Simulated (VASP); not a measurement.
Here is a VASP 6.6.1 calculation.

Contents of INCAR:

```
PREC = Accurate
ENCUT = 600
EDIFF = 1E-6
ISMEAR = 0
SIGMA = 0.1
LREAL = F
LASPH = T
NELM = 60
ALGO = Normal
ISIF = 3
LWAVE = F
LCHARG = F
GGA = PE
IBRION = 2
NSW = 90
EDIFFG = -0.04
```

The input KPOINTS:

```
Automatic mesh
0
Gamma
  4 4 4
```

POSCAR

```
SiO2
1.0
   -4.4162427053      4.4530451605      2.5551857128
    4.4162427053     -4.4530451605      2.5551857128
    4.4162427053      4.4530451605     -2.5551857128
Si O
4 8
Direct
    0.6765196358      0.6784549862      0.3555742098
    0.3228807764      0.3209454259      0.6444257902
    0.3228807764      0.6784549862      0.0019353505
    0.6765196358      0.3209454259      0.9980646495
    0.5750133274      0.5771224966      0.5554547226
    0.0216677741      0.0195586048      0.4445452774
    0.4553094891      0.6720387202      0.2167292311
    0.6571215227      0.4483118155      0.2088097071
    0.2395021084      0.4483118155      0.7911902929
    0.4553094891      0.2385802580      0.7832707689
    0.0216677741      0.5771224966      0.0021091693
    0.5750133274      0.0195586048      0.9978908307
```

Potentials or basis: VASP PAW PBE potentials, release 64 (Si, O).

Command:

```console
$ cat potpaw_PBE.64/Si/POTCAR potpaw_PBE.64/O/POTCAR > POTCAR
$ mpirun -np 1 vasp_std > vasp.out
```

Q: What does it give for the space group after relaxing (to 0.1 Å)?

A: I4mm (No. 107).

Q: Estimate the relaxed volume.

A: 16.71 Å³/atom.

Q: What does it give for the relaxed cell?

A: a = 6.766 Å, b = 6.766 Å, c = 6.766 Å, α = 98.60°, β = 97.77°, γ = 135.66°.

Stress tensor (GPa, compression positive):
```
 0.02  0.00  0.00
 0.00  0.00  0.00
 0.00  0.00 -0.07
```

Cost: the PBE cell relaxation behind this (12 atoms in its input) needed 14 min (wall time) on one MPI rank of Intel Xeon 8259CL. The host was shared with other jobs, which can slow a run.
